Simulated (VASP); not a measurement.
TaNiN2: single point with PBE

TaNiN2:

```
CELL_PARAMETERS angstrom
3.12242 0.00000 0.00000
-1.56121 2.70409 0.00000
0.00000 -1.80273 5.82659
ATOMIC_POSITIONS crystal
Ta 0.50000 0.00000 0.50000
Ni 0.00000 0.00000 0.00000
N 0.10495 0.20990 0.31485
N 0.89505 0.79010 0.68515
```

| Quantity | Value |
| --- | --- |
| Program | VASP 6.6.1 |
| Task | single point |
| Functional | PBE |
| Potentials or basis | VASP PAW PBE potentials, release 64 (Ta_pv, Ni, N) |
| Cutoff | 520 eV |
| k mesh | 7 × 7 × 7 |
| Occupations | methfessel-paxton, width 0.0145 eV |
| Spin | no spin polarisation |

```json
{
  "Pressure": "0.6 GPa",
  "Largest force": "0.005 eV/Å",
  "Band gap on the k mesh": "zero (an odd number of electrons rules out a gap without spin polarisation)"
}
```

Forces on the atoms (eV/Å):
```
Ta   0.000  0.000  0.000
Ni   0.000  0.000  0.000
N    0.000  0.000 -0.005
N    0.000  0.000  0.005
```

Stress tensor (GPa, compression positive):
```
0.52 0.00 0.00
0.00 0.52 0.00
0.00 0.00 0.79
```

Levels at points of the mesh, in eV from the Fermi level:
```
           k point  band 12  band 13  band 14  band 15  band 16  band 17  band 18  band 19  band 20  band 21
(0.00, 0.00, 0.00)    -1.02    -0.92    -0.92    -0.84    -0.84     1.40     1.40     1.80     4.80     7.57
```

It took 59 s on 1 thread of AMD EPYC 7R43 64-Core Processor (Zen 3), with other jobs on the host, peak memory 0.17 GiB.

Caveat: spin-orbit coupling is left out, which moves the levels of the heavy elements; the run has no spin polarisation. Spin polarisation is off, so any magnetic state and its effect on volume and gap are missing.
